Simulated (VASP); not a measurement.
Here is a VASP 6.6.1 calculation.

Contents of INCAR:

```
PREC     = Accurate       # precision mode
ENCUT    = 520            # plane-wave cutoff, eV
EDIFF    = 1E-6           # SCF threshold, eV
ISMEAR   = -1             # smearing method
SIGMA    = 0.1            # smearing width, eV
LREAL    = F              # projectors in reciprocal space
LASPH    = T              # aspherical terms in the spheres
NELM     = 120            # most SCF steps
ALGO     = Normal         # electronic algorithm
ISIF     = 2              # what is computed and relaxed
LWAVE    = F              # write WAVECAR
LCHARG   = T              # write CHGCAR
GGA      = PE             # functional
LELF     = T              # ELF
LVHAR    = T            
NBANDS   = 28             # bands
GGA_COMPAT= F
```

KPOINTS

```
Automatic mesh
0
Gamma
  3 4 3
```

File POSCAR:

```
YC2
1.0
    4.5038310000      1.2195020000     -0.8537860000
    0.0688480000      4.1223620000     -0.1278620000
   -0.2724740000      0.0348370000      4.7890490000
Y C
2 4
Direct
    0.6773820572      0.4852924971      0.4476527148
    0.1949108983      0.8201913809      0.8564166929
    0.6802272062     -0.0198094775     -0.0214312725
    0.0895370658      0.6122796426      0.2891763674
    0.5437213336      0.0055866761      0.7050677465
    0.4082779584      0.0551935255      0.3928444164
```

Potentials or basis: VASP PAW PBE potentials, release 64 (Y_sv, C).

Run with:

```bash
$ cat potpaw_PBE.64/Y_sv/POTCAR potpaw_PBE.64/C/POTCAR > POTCAR
$ mpirun -np 1 vasp_std > vasp.out
```

Task: Estimate the pressure.

Result: 0.6 GPa.

Task: Estimate the band gap on the k mesh.

Result: Zero (bands 19 and 20 overlap by 0.40 eV).

Task: Predict the largest force.

Result: 4.846 eV/Å.

Stress tensor (GPa, compression positive):
```
 6.78  2.93 -1.98
 2.93  3.06 -2.64
-1.98 -2.64 -8.09
```

Caveat: the k points lie up to 0.47 Å⁻¹ apart.

Timing: the PBE single point behind this (6 atoms in its input) took 38 s on one MPI rank of Intel Xeon 8481C. The host was shared with other jobs.
